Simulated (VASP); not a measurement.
A run of VASP 6.6.1 is set up as follows.

The input INCAR:

```
SYSTEM = GaAs
ALGO = Normal
DIPOL = 0.5 0.5 0.500
EDIFF = 1E-6
ENCUT = 400
GGA = PE
GGA_COMPAT = .FALSE.
IDIPOL = 3
ISIF = 2
ISMEAR = 0
LASPH = .TRUE.
LCHARG = .FALSE.
LDIPOL = .TRUE.
LREAL = .FALSE.
LWAVE = .FALSE.
NBANDS = 16
NELM = 120
NELMDL = -8
PREC = Accurate
SIGMA = 0.02
```

The input KPOINTS:

```
k-points
0
G
  9 9 1
  0 0 0
```

POSCAR

```
GaAs
1.0
    4.1180000000      0.0000000000      0.0000000000
   -2.0590000000      3.5662926128      0.0000000000
    0.0000000000      0.0000000000     28.0000000000
Ga As
1 1
Direct
    0.3333333333      0.6666666667      0.5025535714
    0.6666666667      0.3333333333      0.4974464286
```

Potentials or basis: VASP PAW PBE potentials, release 64 (Ga_d, As).

Launch:

```bash
$ cat potpaw_PBE.64/Ga_d/POTCAR potpaw_PBE.64/As/POTCAR > POTCAR
$ mpirun -np 1 vasp_std > vasp.out
```

Estimate the band gap on the k mesh.

zero (bands 9 and 10 overlap by 0.17 eV).

What does it give for the largest force?

0.183 eV/Å.

Forces in eV/Å, atoms in the order of the input:
```
Ga   0.000  0.000  0.183
As   0.000  0.000 -0.183
```

The PBE single point behind this (2 atoms in its input) took 2.1 min on one MPI rank of Intel Xeon (Emerald Rapids). The host was shared, so the time is rough.
